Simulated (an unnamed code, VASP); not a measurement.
# LaZn: VASP beside the unnamed code

```
CELL_PARAMETERS angstrom
3.75000 0.00000 0.00000
0.00000 3.75000 0.00000
0.00000 0.00000 3.78750
ATOMIC_POSITIONS crystal
La 0.50000 0.50000 0.50000
Zn 0.00000 0.00000 0.00000
```

Change from the starting cell: zz strain of +1 %, crystal datasets.

Alike in both runs: task electric field gradients; functional LDA; k mesh 9 × 9 × 9; occupations fermi-dirac, width 0.05 eV; no spin polarisation.

|  | VASP | unnamed code |
| --- | --- | --- |
| version | VASP 6.6.1 | unnamed code |
| potentials or method | VASP PAW LDA potentials, release 64 (La, Zn), cutoff 520 eV | all-electron PAW with datasets made for the crystal, scalar-relativistic |

```tsv
	VASP	unnamed code	unnamed code less VASP
pressure (GPa)	-4.4	-4.4	-0.03
traceless stress, the component that is largest in VASP (GPa)	-0.18	-0.18	0.000
size of Vzz on the site where it differs most (V/Å²)	5.5	5.1	-0.37
```

LDA's correlation is that of Perdew and Zunger in VASP and of Perdew and Wang (1992) in the unnamed code. The unnamed code ran all-electron here, and VASP with PAW potentials.

Spin-orbit coupling is off throughout.

Run times:

|  | VASP | unnamed code |
| --- | --- | --- |
| wall time | not given | 17 s |
| run on | 1 core | 1 thread |
| processor | Intel Xeon Platinum 8488C (Sapphire Rapids) | Arm Neoverse V1 |
| launch command | `mpirun -np 1 vasp_std > vasp.out` | `dft run input.yaml --threads 1 --pin off --max-ram 3072MiB --backend cpu --events-out ev --progress --plain --runs-dir out` |

Each time is that of a single run on a host shared with other jobs, which can slow it. A run may also have computed things that aren't shown. The unnamed code was a development build.
